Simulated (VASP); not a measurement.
# SnO in VASP: further runs

SnO is run at these levels: PBE+D3(BJ); tasks: single point.

Everything below comes from runs of VASP 6.6.1. Logs are shortened: lines on timing, memory, paths and dates and some standing lists are left out, and cuts for length are marked.

## Step 1: The cell of the first run

The cell holds a slab with vacuum, 8 atoms: a = 3.940 Å, b = 3.376 Å, c = 22.827 Å, α = 90.00°, β = 90.00°, γ = 90.00°.

## Step 2: Single point, PBE+D3(BJ) (layers slid over each other)

The input, INCAR:

```
SYSTEM = SnO
PREC = Accurate
ENCUT = 520
EDIFF = 1E-6
ISMEAR = 0
SIGMA = 0.05
LREAL = .False.
LASPH = .True.
NELM = 120
ALGO = Normal
ISIF = 2
LWAVE = .False.
LCHARG = .False.
LDIPOL = .True.
IDIPOL = 3
DIPOL = 0.5 0.5 0.397
GGA = PE
IVDW = 12
NBANDS = 50
GGA_COMPAT = .False.
NELMDL = -8
```

The input, KPOINTS:

```
regular mesh
0
Gamma
  7 8 1
  0 0 0
```

The input, POSCAR:

```
SnO
1.0
    3.9397257363      0.0000000000      0.0000000000
    0.0000000000      3.3762903393      0.0000000000
    0.0000000000      0.0000000000     22.8268120960
Sn O
4 4
Direct
    0.1289479772      0.2500000000      0.3138154385
    0.6289479772      0.7500000000      0.1971365945
    1.2956146439      1.2500000000      0.5969651846
    0.7956146439      0.7500000000      0.4802863405
    0.4310520228      0.7500000000      0.2846288094
   -0.0689479772      0.2500000000      0.2263232236
    0.9935105983      0.7500000000      0.5677785554
    1.4935105983      1.2500000000      0.5094729697
```

Potentials or basis: VASP PAW PBE potentials, release 64 (Sn_d, O).

Command:

```bash
> cat potpaw_PBE.64/Sn_d/POTCAR potpaw_PBE.64/O/POTCAR > POTCAR
> mpirun -np 1 vasp_std > vasp.out
```

OUTCAR:

```text
SYSTEM = SnO
   PREC = Accurate
   ENCUT = 520
   EDIFF = 1E-6
   ISMEAR = 0
   LREAL = .False.
   LASPH = .True.
   NELM = 120
   ISIF = 2
   GGA = PE
   IVDW = 12
   NELMDL = -8
 IVDW          = 12

 ion  position               nearest neighbor table
   1  0.129  0.250  0.314-   6 2.14   5 2.17   5 2.17   2 3.72   2 3.72   2 3.72   2 3.72
   2  0.629  0.750  0.197-   5 2.14   6 2.17   6 2.17   1 3.72   1 3.72   1 3.72   1 3.72
   3  0.296  0.250  0.597-   8 2.14   7 2.17   7 2.17   4 3.72   4 3.72   4 3.72   4 3.72
   4  0.796  0.750  0.480-   7 2.14   8 2.17   8 2.17   3 3.72   3 3.72   3 3.72   3 3.72
   5  0.431  0.750  0.285-   2 2.14   1 2.17   1 2.17
   6  0.931  0.250  0.226-   1 2.14   2 2.17   2 2.17
   7  0.994  0.750  0.568-   4 2.14   3 2.17   3 2.17
   8  0.494  0.250  0.509-   3 2.14   4 2.17   4 2.17

  LATTYP: Found a simple orthorhombic cell.
 ALAT       =     3.3762903393
 B/A-ratio  =     1.1668800193
 C/A-ratio  =     6.7609150286

  Lattice vectors:

 A1 = (   0.0000000000,  -3.3762903393,   0.0000000000)
 A2 = (   3.9397257363,   0.0000000000,   0.0000000000)
 A3 = (   0.0000000000,   0.0000000000,  22.8268120960)

Analysis of symmetry for initial positions (statically):
=====================================================================
 Subroutine PRICEL returns:
 Original cell was already a primitive cell.

 Routine SETGRP: Setting up the symmetry group for a
 simple orthorhombic supercell.

 Subroutine GETGRP returns: Found  4 space group operations
 (whereof  1 operations were pure point group operations)
 out of a pool of  8 trial point group operations.

The static configuration has the point symmetry C_1 .
 The point group associated with its full space group is C_2h.

Analysis of symmetry for dynamics (positions and initial velocities):
=====================================================================
 Subroutine PRICEL returns:
 Original cell was already a primitive cell.

 Routine SETGRP: Setting up the symmetry group for a
 simple orthorhombic supercell.

 Subroutine GETGRP returns: Found  4 space group operations
 (whereof  1 operations were pure point group operations)
 out of a pool of  8 trial point group operations.

The dynamic configuration has the point symmetry C_1 .
 The point group associated with its full space group is C_2h.

[... 113 lines left out ...]
   POTIM  = 0.5000    time-step for ionic-motion
   TEBEG  =    0.0;   TEEND  =   0.0 temperature during run
   PSTRESS=    0.0 pullay stress
   NELECT =      80.0000    total number of electrons
   NUPDOWN=      -1.0000    fix difference up-down
   EMIN   =  10.00;   EMAX   =-10.00  energy-range for DOS
   EFERMI =   0.00;   METHOD = LEGACY
   ISMEAR =     0;   SIGMA  =   0.05  broadening in eV -4-tet -1-fermi 0-gaus
   EFERMI_NEDOS =   21; number of points for ismear=-14 and -15
   IALGO  =     38    algorithm
   IMIX   =      4    mixing-type and parameters
     AMIX     =   0.40;   BMIX     =  1.00
     AMIX_MAG =   1.60;   BMIX_MAG =  1.00
  volume/ion in A,a.u.               =      37.95       256.13
  Fermi-wavevector in a.u.,A,eV,Ry     =   1.049513  1.983292 14.986511  1.101477
  Thomas-Fermi vector in A             =   2.184479
   LORBIT       =      0    0 simple, 1 ext, 2 COOP (PROOUT), +10 PAW based schemes
   GGA     = PE    functional components
   LHFCALC =     F    Hartree Fock is set to
   AEXX    =    0.0000 exact exchange contribution
   IVDW    =    12    specifies the selected vdW correction
   LEPSILON=     F    determine dielectric tensor
   LRPA    =     F    only Hartree local field effects (RPA)
 non-spin polarized calculation
 Gauss-broadening in eV      SIGMA  =   0.05
  energy-cutoff  :      520.00
  volume of cell :      303.63
 maximum number of plane-waves:      8229
 NGX is ok and might be reduce to    30
   NGX = 15   NGY = 13   NGZ = 85

 dipolmoment           0.000000      0.000000      0.000260 electrons x Angstroem

 number of electron      80.0000010 magnetization

 dipolmoment           0.000000      0.000000     -0.000007 electrons x Angstroem

 Free energy of the ion-electron system (eV)
  ---------------------------------------------------
  ext. energy  EPLUGINS =         0.00000000
  ---------------------------------------------------
  free energy    TOTEN  =       -44.77727365 eV

  energy without entropy =      -44.77727365  energy(sigma->0) =      -44.77727365

 E-fermi :   0.1001     XC(G=0):  -5.5512

 val. band max:       -0.1824700481   @ k =   0.2857   0.3750   0.0000
 cond. band min:       2.0508113830   @ k =   0.4286   0.0000   0.0000
 fundamental gap:      2.2332814311
 Fermi energy:         0.1001461614

 k-point     1 :       0.0000    0.0000    0.0000
  band No.  band energies     occupation
      1     -20.8294      2.00000
      2     -20.8289      2.00000
      3     -20.5209      2.00000
      4     -20.5207      2.00000
      5     -20.4569      2.00000
      6     -20.4565      2.00000
[... 1049 lines left out ...]
     49       6.7982      0.00000
     50       6.7985      0.00000

------------------------ aborting loop because EDIFF is reached ----------------------------------------

 vacuum level on the upper side and lower side of the slab       (xc-potential included)        -0.145        -0.144

 Edisp (eV)   -1.35574

 E8    (eV) :    -0.6028

  FORCE on cell =-STRESS in cart. coord.  units (eV):
  Direction    XX          YY          ZZ          XY          YZ          ZX
  --------------------------------------------------------------------------------------
  -------------------------------------------------------------------------------------
  Total       0.04047     0.23766    -0.10554     0.00000     0.00000    -0.09914
  in kB       0.21352     1.25407    -0.55690     0.00000     0.00000    -0.52313
  external pressure =        0.30 kB  Pullay stress =        0.00 kB

 VOLUME and BASIS-vectors are now :
 -----------------------------------------------------------------------------
  energy-cutoff  :      520.00
  volume of cell :      303.63
      direct lattice vectors                 reciprocal lattice vectors
     3.939725736  0.000000000  0.000000000     0.253824775  0.000000000  0.000000000
     0.000000000  3.376290339  0.000000000     0.000000000  0.296183059  0.000000000
     0.000000000  0.000000000 22.826812096     0.000000000  0.000000000  0.043808132

 POSITION                                       TOTAL-FORCE (eV/Angst)
 -----------------------------------------------------------------------------------
      0.50802      0.84407      7.16341        -0.012118      0.000000      0.147677
      2.47788      2.53222      4.50000        -0.028238      0.000000     -0.068932
      1.16464      0.84407     13.62681         0.028238     -0.000000      0.068932
      3.13450      2.53222     10.96341         0.012118     -0.000000     -0.147677
      1.69823      2.53222      6.49717         0.046387     -0.000000      0.026387
      3.66809      0.84407      5.16624         0.021360     -0.000000     -0.014624
      3.91416      2.53222     12.96057        -0.021360     -0.000000      0.014624
      1.94430      0.84407     11.62964        -0.046387     -0.000000     -0.026387
 -----------------------------------------------------------------------------------
    total drift:                                0.000276      0.000000     -0.000558

  FREE ENERGIE OF THE ION-ELECTRON SYSTEM (eV)
  ---------------------------------------------------
  free  energy   TOTEN  =       -46.1330100130 eV

  energy  without entropy=      -46.1330100130  energy(sigma->0) =      -46.13301001

 vacuum level on the upper side and lower side of the slab         4.986         4.988
```

stdout:

```text
POSCAR found type information on POSCAR SnO
 POSCAR found :  2 types and       8 ions
 scaLAPACK will be used
 LDA part: xc-table for (Slater+PW92), standard interpolation
 POSCAR, INCAR and KPOINTS ok, starting setup
 FFT: planning ... GRIDC
 FFT: planning ... GRID_SOFT
 FFT: planning ... GRID
 WAVECAR not read
 entering main loop
```

Wall time 19 min (1 thread of Oxide Virtual Turin-like, shared host); peak memory 0.5 GiB.

What came out:

* Free energy: -46.1330 eV
* Largest force: 0.148 eV/Å
* Band gap on the k mesh: 2.23 eV (least direct gap 2.60 eV)
* Dispersion energy per atom: -0.169 eV

Forces in eV/Å, atoms in the order of the input:
```
Sn  -0.012  0.000  0.148
Sn  -0.028  0.000 -0.069
Sn   0.028  0.000  0.069
Sn   0.012  0.000 -0.148
O    0.046  0.000  0.026
O    0.021  0.000 -0.015
O   -0.021  0.000  0.015
O   -0.046  0.000 -0.026
```

Levels at points of the mesh, in eV from the valence-band top:
| k point | band 36 | band 37 | band 38 | band 39 | band 40 | band 41 | band 42 | band 43 | band 44 | band 45 |
| --- | --- | --- | --- | --- | --- | --- | --- | --- | --- | --- |
| (0.00, 0.00, 0.00) | -2.11 | -1.50 | -1.42 | -0.58 | -0.01 | 3.37 | 3.52 | 3.59 | 4.42 | 4.84 |
| (0.00, 0.50, 0.00) | -2.07 | -0.48 | -0.48 | -0.37 | -0.37 | 2.49 | 2.49 | 2.66 | 2.66 | 6.20 |

Caveat: the cell differs from its parent crystal (layers slid over each other); spin-orbit coupling is left out, which moves the levels of the heavy elements.

## Step 3: Single point, PBE+D3(BJ) (layers slid over each other)

The input, INCAR:

```
  PREC = Accurate
  ENCUT = 520
  EDIFF = 1E-6
  ISMEAR = 0
  SIGMA = 0.05
  LREAL = False
  LASPH = True
  NELM = 120
  ALGO = Normal
  ISIF = 2
  LWAVE = False
  LCHARG = False
  LDIPOL = True
  IDIPOL = 3
  DIPOL = 0.5 0.5 0.397
  GGA = PE
  IVDW = 12
  NBANDS = 50
  GGA_COMPAT = False
  NELMDL = -8
```

The input, KPOINTS:

```
regular mesh
0
Gamma
  7 8 1
```

The input, POSCAR:

```
SnO
1.0
    3.9397257363      0.0000000000      0.0000000000
    0.0000000000      3.3762903393      0.0000000000
    0.0000000000      0.0000000000     22.8268120960
Sn O
4 4
Direct
    0.1289479772      0.2500000000      0.3138154385
    0.6289479772      0.7500000000      0.1971365945
    0.7956146439      1.2500000000      0.5969651846
    0.2956146439      0.7500000000      0.4802863405
    0.4310520228      0.7500000000      0.2846288094
   -0.0689479772      0.2500000000      0.2263232236
    0.4935105983      0.7500000000      0.5677785554
    0.9935105983      1.2500000000      0.5094729697
```

Potentials or basis: VASP PAW PBE potentials, release 64 (Sn_d, O).

Command:

```bash
> cat potpaw_PBE.64/Sn_d/POTCAR potpaw_PBE.64/O/POTCAR > POTCAR
> mpirun -np 1 vasp_std > vasp.out
```

Wall time 18 min (1 thread of Oxide Virtual Turin-like, shared host); peak memory 0.5 GiB.

Results (log left out):

* Free energy: -46.1412 eV
* Largest force: 0.167 eV/Å
* Band gap on the k mesh: 2.22 eV (least direct gap 2.59 eV)
* Dispersion energy per atom: -0.169 eV

Forces on the atoms (eV/Å):
```
Sn  -0.037  0.000  0.163
Sn  -0.029  0.000 -0.066
Sn   0.029  0.000  0.066
Sn   0.037  0.000 -0.163
O    0.019  0.000  0.021
O    0.023  0.000 -0.027
O   -0.023  0.000  0.027
O   -0.019  0.000 -0.021
```

Levels at points of the mesh, in eV from the valence-band top:
```csv
k point,band 36,band 37,band 38,band 39,band 40,band 41,band 42,band 43,band 44,band 45
"(0.00, 0.00, 0.00)",-2.11,-1.50,-1.41,-0.59,-0.02,3.31,3.52,3.58,4.50,4.91
"(0.00, 0.50, 0.00)",-2.07,-0.49,-0.49,-0.37,-0.37,2.47,2.47,2.68,2.68,6.16
```

Caveat: the cell differs from its parent crystal (layers slid over each other); spin-orbit coupling is left out, which moves the levels of the heavy elements.
